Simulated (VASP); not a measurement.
# Al27H (a cell with a defect) in VASP: single point with r2SCAN

Aim: the single point of Al27H (a cell with a defect) with r2SCAN.

All numbers are computed with VASP 6.6.1; they aren't measurements. Logs are shortened: lines on timing, memory, paths and dates and some standing lists are left out, and cuts for length are marked.

## 1. The cell of the first run

The cell holds a defect, 28 atoms: a = 8.467 Å, b = 8.467 Å, c = 8.467 Å, α = 60.00°, β = 60.00°, γ = 60.00°.

## 2. Single point, r2SCAN

The input, POSCAR:

```
Al27H
1.0
    0.0000000000      5.9868466466      5.9868466466
    5.9868466466      0.0000000000      5.9868466466
    5.9868466466      5.9868466466      0.0000000000
Al H
27 1
Direct
   -0.0050983248     -0.0050983248     -0.0050983248
   -0.0050983248     -0.0050983248      0.3486283077
    0.0002252465      0.0002252465      0.6664414202
   -0.0050983248      0.3486283077     -0.0050983248
   -0.0002524178      0.3330763024      0.3330763024
   -0.0002524178      0.3330763024      0.6674331462
    0.0002252465      0.6664414202      0.0002252465
   -0.0002524178      0.6674331462      0.3330763024
    0.0002252465      0.6664414202      0.6664414202
    0.3486283077     -0.0050983248     -0.0050983248
    0.3330763024     -0.0002524178      0.3330763024
    0.3330763024     -0.0002524178      0.6674331462
    0.3330763024      0.3330763024     -0.0002524178
    0.3333333333      0.3333333333      0.3333333333
    0.3330763024      0.3330763024      0.6674331462
    0.3330763024      0.6674331462     -0.0002524178
    0.3330763024      0.6674331462      0.3330763024
    0.3341940911      0.6663797474      0.6663797474
    0.6664414202      0.0002252465      0.0002252465
    0.6674331462     -0.0002524178      0.3330763024
    0.6664414202      0.0002252465      0.6664414202
    0.6674331462      0.3330763024     -0.0002524178
    0.6674331462      0.3330763024      0.3330763024
    0.6663797474      0.3341940911      0.6663797474
    0.6664414202      0.6664414202      0.0002252465
    0.6663797474      0.6663797474      0.3341940911
    0.6663797474      0.6663797474      0.6663797474
    0.0833333333      0.0833333333      0.0833333333
```

The input, INCAR.step1:

```
SYSTEM = Al27H
PREC = Accurate
ENCUT = 520
ISMEAR = 1
SIGMA = 0.1
LREAL = Auto
LASPH = .True.
NELM = 80
NBANDS = 61
GGA = PE
ALGO = Normal
EDIFF = 1E-4
LWAVE = .True.
LCHARG = .False.
```

The input, INCAR.step2:

```
SYSTEM = Al27H
PREC = Accurate
ENCUT = 520
EDIFF = 1E-6
ISMEAR = 1
SIGMA = 0.1
LREAL = Auto
LASPH = .True.
NELM = 80
ALGO = Normal
ISIF = 2
LWAVE = .False.
LCHARG = .False.
METAGGA = R2SCAN
LMIXTAU = .True.
NBANDS = 61
ISTART = 1
```

The input, KPOINTS:

```
Automatic mesh
0
Gamma
  4 4 4
  0 0 0
```

Potentials or basis: VASP PAW PBE potentials, release 64 (Al, H).

The run is started by

```
$ cat potpaw_PBE.64/Al/POTCAR potpaw_PBE.64/H/POTCAR > POTCAR
$ cp INCAR.step1 INCAR
$ mpirun -np 1 vasp_std > vasp.out
$ cp INCAR.step2 INCAR
$ mpirun -np 1 vasp_std > vasp.out
```

OUTCAR:

```text
SYSTEM = Al27H
   PREC = Accurate
   ENCUT = 520
   EDIFF = 1E-6
   ISMEAR = 1
   LREAL = Auto
   LASPH = .True.
   NELM = 80
   ISIF = 2
   METAGGA = R2SCAN
   ISTART = 1

 ion  position               nearest neighbor table
   1  0.995  0.995  0.995-  28 1.83   7 2.74  19 2.74   3 2.74  12 2.82  16 2.82   6 2.82  20 2.82
                            22 2.82   8 2.82   4 2.99   2 2.99  10 2.99
   2  0.995  0.995  0.349-  28 1.83  21 2.74   9 2.74   3 2.74   5 2.82  11 2.82  23 2.82  17 2.82
                            20 2.82   8 2.82   4 2.99   1 2.99  10 2.99
   3  0.000  0.000  0.666-   1 2.74   2 2.74   6 2.82  12 2.82  11 2.82   5 2.82   7 2.83   9 2.83
                            19 2.83  21 2.83  18 2.83  24 2.83
   4  0.995  0.349  0.995-  28 1.83  25 2.74   9 2.74   7 2.74   5 2.82  13 2.82  15 2.82  23 2.82
                             6 2.82  22 2.82   1 2.99   2 2.99  10 2.99
   5  1.000  0.333  0.333-  23 2.81   4 2.82   2 2.82   7 2.82   3 2.82  13 2.82  11 2.82  24 2.82
                            26 2.82  14 2.83   6 2.83   8 2.83
   6  1.000  0.333  0.667-  22 2.81   1 2.82   4 2.82   3 2.82   9 2.82  15 2.82  12 2.82  24 2.82
                            27 2.82  14 2.83   8 2.83   5 2.83
   7  0.000  0.666  0.000-   1 2.74   4 2.74   8 2.82  16 2.82  13 2.82   5 2.82   3 2.83   9 2.83
                            19 2.83  25 2.83  18 2.83  26 2.83
   8  1.000  0.667  0.333-  20 2.81   1 2.82   2 2.82   7 2.82   9 2.82  17 2.82  16 2.82  26 2.82
                            27 2.82  14 2.83   5 2.83   6 2.83
   9  0.000  0.666  0.666-   2 2.74   4 2.74  15 2.82  17 2.82   6 2.82   8 2.82   7 2.83   3 2.83
[... 22 lines left out ...]
                            27 2.82  14 2.83  12 2.83  11 2.83
  21  0.666  0.000  0.666-   2 2.74  10 2.74  15 2.82  23 2.82  20 2.82  12 2.82  19 2.83   9 2.83
                             3 2.83  25 2.83  24 2.83  27 2.83
  22  0.667  0.333  1.000-   6 2.81   1 2.82   4 2.82  19 2.82  25 2.82  23 2.82  20 2.82  24 2.82
                            27 2.82  14 2.83  13 2.83  16 2.83
  23  0.667  0.333  0.333-   5 2.81   4 2.82   2 2.82  21 2.82  25 2.82  22 2.82  20 2.82  24 2.82
                            26 2.82  14 2.83  15 2.83  17 2.83
  24  0.666  0.334  0.666-  18 2.81  26 2.81  27 2.81   6 2.82  22 2.82   5 2.82  13 2.82  15 2.82
                            23 2.82  21 2.83  19 2.83   3 2.83
  25  0.666  0.666  0.000-   4 2.74  10 2.74  17 2.82  23 2.82  22 2.82  16 2.82  19 2.83  21 2.83
                             9 2.83   7 2.83  26 2.83  27 2.83
  26  0.666  0.666  0.334-  18 2.81  24 2.81  27 2.81   8 2.82  20 2.82   5 2.82  11 2.82  17 2.82
                            23 2.82  25 2.83  19 2.83   7 2.83
  27  0.666  0.666  0.666-  18 2.81  24 2.81  26 2.81  16 2.82   6 2.82  20 2.82  22 2.82   8 2.82
                            12 2.82  25 2.83   9 2.83  21 2.83
  28  0.083  0.083  0.083-   1 1.83   2 1.83   4 1.83  10 1.83

  LATTYP: Found a face centered cubic cell.
 ALAT       =    11.9736932932

  Lattice vectors:

 A1 = (   0.0000000000,   5.9868466466,   5.9868466466)
 A2 = (   5.9868466466,   0.0000000000,   5.9868466466)
 A3 = (   5.9868466466,   5.9868466466,   0.0000000000)

Analysis of symmetry for initial positions (statically):
=====================================================================
 Subroutine PRICEL returns:
 Original cell was already a primitive cell.

 Routine SETGRP: Setting up the symmetry group for a
 face centered cubic supercell.

 Subroutine GETGRP returns: Found 24 space group operations
 (whereof  6 operations were pure point group operations)
 out of a pool of 48 trial point group operations.

The static configuration has the point symmetry C_3v.
 The point group associated with its full space group is T_d .

Analysis of symmetry for dynamics (positions and initial velocities):
=====================================================================
 Subroutine PRICEL returns:
 Original cell was already a primitive cell.

 Routine SETGRP: Setting up the symmetry group for a
 face centered cubic supercell.

 Subroutine GETGRP returns: Found 24 space group operations
 (whereof  6 operations were pure point group operations)
 out of a pool of 48 trial point group operations.

The dynamic configuration has the point symmetry C_3v.
 The point group associated with its full space group is T_d .

 Subroutine INISYM returns: Found 24 space group operations
 (whereof  6 operations are pure point group operations),
 and found     1 'primitive' translations

----------------------------------------------------------------------------------------

                                     Primitive cell

  volume of cell :     429.1651

  direct lattice vectors                    reciprocal lattice vectors
     0.000000000  5.986846647  5.986846647    -0.083516420  0.083516420  0.083516420
     5.986846647  0.000000000  5.986846647     0.083516420 -0.083516420  0.083516420
[... 82 lines left out ...]
     0.036163671  0.036163671  0.036163671

  Shift w.r.t. Gamma in fractional coordinates (k-lattice)
     0.000000000  0.000000000  0.000000000

 Subroutine IBZKPT returns following result:
 ===========================================

 Found      8 irreducible k-points:

 Following reciprocal coordinates:
            Coordinates               Weight
  0.000000  0.000000  0.000000      1.000000
  0.250000  0.000000  0.000000      8.000000
  0.500000  0.000000  0.000000      4.000000
  0.250000  0.250000  0.000000      6.000000
  0.500000  0.250000  0.000000     24.000000
 -0.250000  0.250000  0.000000     12.000000
  0.500000  0.500000  0.000000      3.000000
 -0.250000  0.500000  0.250000      6.000000
   k-points           NKPTS =      8   k-points in BZ     NKDIM =      8   number of bands    NBANDS=     61
   number of dos      NEDOS =    301   number of ions     NIONS =     28
   total plane-waves  NPLWV = 262144
   dimension x,y,z NGX =    64 NGY =   64 NGZ =   64
   dimension x,y,z NGXF=   128 NGYF=  128 NGZF=  128
   ions per type =              27   1
   NGX,Y,Z   is equivalent  to a cutoff of  12.57, 12.57, 12.57 a.u.
   NGXF,Y,Z  is equivalent  to a cutoff of  25.13, 25.13, 25.13 a.u.
 SYSTEM =  Al27H
   PREC   = accura    normal or accurate (medium, high low for compatibility)
   ISTART =      1    job   : 0-new  1-cont  2-samecut
   ICHARG =      0    charge: 1-file 2-atom 10-const
   ISPIN  =      1    spin polarized calculation?
   LNONCOLLINEAR =      F non collinear calculations
   LSORBIT =      F    spin-orbit coupling
   LASPH  =      T    aspherical Exc in radial PAW
   ENCUT  =  520.0 eV  38.22 Ry    6.18 a.u.  15.74 15.74 15.74*2*pi/ulx,y,z
   NELM   =     80;   NELMIN=  2; NELMDL=  0     # of ELM steps
   EDIFF  = 0.1E-05   stopping-criterion for ELM
   LREAL  =      T    real-space projection
   EDIFFG = 0.1E-04   stopping-criterion for IOM
   NSW    =      0    number of steps for IOM
   IBRION =     -1    ionic relax: 0-MD 1-quasi-New 2-CG
   NFREE  =      0    steps in history (QN), initial steepest desc. (CG)
   ISIF   =      2    stress and relaxation
   ISYM   =      2    0-nonsym 1-usesym 2-fastsym
   POTIM  = 0.5000    time-step for ionic-motion
   TEBEG  =    0.0;   TEEND  =   0.0 temperature during run
   PSTRESS=    0.0 pullay stress
   NELECT =      82.0000    total number of electrons
   NUPDOWN=      -1.0000    fix difference up-down
   EMIN   =  10.00;   EMAX   =-10.00  energy-range for DOS
   EFERMI =   0.00;   METHOD = LEGACY
   ISMEAR =     1;   SIGMA  =   0.10  broadening in eV -4-tet -1-fermi 0-gaus
   EFERMI_NEDOS =   21; number of points for ismear=-14 and -15
   IALGO  =     38    algorithm
   IMIX   =      4    mixing-type and parameters
     AMIX     =   0.40;   BMIX     =  1.00
     AMIX_MAG =   1.60;   BMIX_MAG =  1.00
  volume/ion in A,a.u.               =      15.33       103.43
  Fermi-wavevector in a.u.,A,eV,Ry     =   0.942912  1.781846 12.096718  0.889084
  Thomas-Fermi vector in A             =   2.070568
   LORBIT       =      0    0 simple, 1 ext, 2 COOP (PROOUT), +10 PAW based schemes
   METAGGA = R2SCAN    functional components
   LHFCALC =     F    Hartree Fock is set to
   AEXX    =    0.0000 exact exchange contribution
   IVDW    =     0    specifies the selected vdW correction
   LEPSILON=     F    determine dielectric tensor
   LRPA    =     F    only Hartree local field effects (RPA)
 non-spin polarized calculation
 Methfessel and Paxton  Order N= 1 SIGMA  =   0.10
  energy-cutoff  :      520.00
  volume of cell :      429.17
 maximum number of plane-waves:     11618
 NGX is ok and might be reduce to    64

 number of electron      82.0000000 magnetization

 Free energy of the ion-electron system (eV)
  ---------------------------------------------------
  ext. energy  EPLUGINS =         0.00000000
  ---------------------------------------------------
  free energy    TOTEN  =      -184.79011753 eV

  energy without entropy =     -184.77766996  energy(sigma->0) =     -184.78596834

 E-fermi :   8.3206     XC(G=0): -11.0707

 val. band max:        8.2939604817   @ k =   0.2500   0.2500   0.0000
 cond. band min:       8.3660772994   @ k =   0.2500   0.2500   0.0000
 fundamental gap:      0.0721168177
 Fermi energy:         8.3206162616

 k-point     1 :       0.0000    0.0000    0.0000
  band No.  band energies     occupation
      1      -3.8577      2.00000
      2      -1.7069      2.00000
      3      -0.4755      2.00000
      4      -0.4755      2.00000
      5      -0.4754      2.00000
      6      -0.4461      2.00000
[... 437 lines left out ...]
     52      10.1577     -0.00000
     53      11.0389      0.00000
 [bands above 53 left out]

------------------------ aborting loop because EDIFF is reached ----------------------------------------

  FORCE on cell =-STRESS in cart. coord.  units (eV):
  Direction    XX          YY          ZZ          XY          YZ          ZX
  --------------------------------------------------------------------------------------
  -------------------------------------------------------------------------------------
  Total        2.2193566      2.2193566      2.2193566      0.0000000     -0.0000000     -0.0000000
  in kB        8.2853960      8.2853960      8.2853960      0.0000000     -0.0000000     -0.0000000
  external PRESSURE =       8.2853960 kB  Pullay stress =       0.0000000 kB

 VOLUME and BASIS-vectors are now :
 -----------------------------------------------------------------------------
  energy-cutoff  :      520.00
  volume of cell :      429.17
      direct lattice vectors                 reciprocal lattice vectors
     0.000000000  5.986846647  5.986846647    -0.083516420  0.083516420  0.083516420
     5.986846647  0.000000000  5.986846647     0.083516420 -0.083516420  0.083516420
     5.986846647  5.986846647  0.000000000     0.083516420  0.083516420 -0.083516420

 POSITION                                       TOTAL-FORCE (eV/Angst)
 -----------------------------------------------------------------------------------
     11.91265     11.91265     11.91265         0.002946      0.002946      0.002946
      8.04351      8.04351     11.91265        -0.002946     -0.002946      0.002946
      3.99123      3.99123      0.00270        -0.000000     -0.000000     -0.000539
      8.04351     11.91265      8.04351        -0.002946      0.002946     -0.002946
      3.98815      7.97941      7.97941        -0.005286     -0.003315     -0.003315
      5.98990      9.98116      7.97941         0.003315      0.005286     -0.003315
[... 20 lines left out ...]
      7.97903      7.97903      7.97903         0.000097      0.000097      0.000097
      0.99781      0.99781      0.99781        -0.000000     -0.000000     -0.000000
 -----------------------------------------------------------------------------------
    total drift:                                0.002928      0.002928      0.002928

  FREE ENERGIE OF THE ION-ELECTRON SYSTEM (eV)
  ---------------------------------------------------
  free  energy   TOTEN  =      -184.7901175315 eV

  energy  without entropy=     -184.7776699623  energy(sigma->0) =     -184.78596834
```

It took 13 min on 1 thread of AMD EPYC 9R45 (Zen 5), shared host; peak memory 0.64 GiB.

What came out:

* Free energy: -184.7901 eV
* Pressure: 0.8 GPa
* Largest force: 0.007 eV/Å
* Band gap on the k mesh: zero (bands 41 and 42 overlap by 0.94 eV)

Forces on the atoms (eV/Å):
```
Al   0.003  0.003  0.003
Al  -0.003 -0.003  0.003
Al   0.000  0.000 -0.001
Al  -0.003  0.003 -0.003
Al  -0.005 -0.003 -0.003
Al   0.003  0.005 -0.003
Al   0.000 -0.001  0.000
Al   0.003 -0.003  0.005
Al   0.001  0.000  0.000
Al   0.003 -0.003 -0.003
Al  -0.003 -0.005 -0.003
Al   0.005  0.003 -0.003
Al  -0.003 -0.003 -0.005
Al   0.000  0.000  0.000
Al   0.003  0.003 -0.005
Al   0.005 -0.003  0.003
Al   0.003 -0.005  0.003
Al   0.000  0.000  0.000
Al  -0.001  0.000  0.000
Al  -0.003  0.003  0.005
Al   0.000  0.001  0.000
Al  -0.003  0.005  0.003
Al  -0.005  0.003  0.003
Al   0.000  0.000  0.000
Al   0.000  0.000  0.001
Al   0.000  0.000  0.000
Al   0.000  0.000  0.000
H    0.000  0.000  0.000
```

Caveat: the PAW data sets were made with another functional, which shifts forces and pressure a little.

The gap in the log of VASP goes by the Fermi energy; the results here count the filled bands.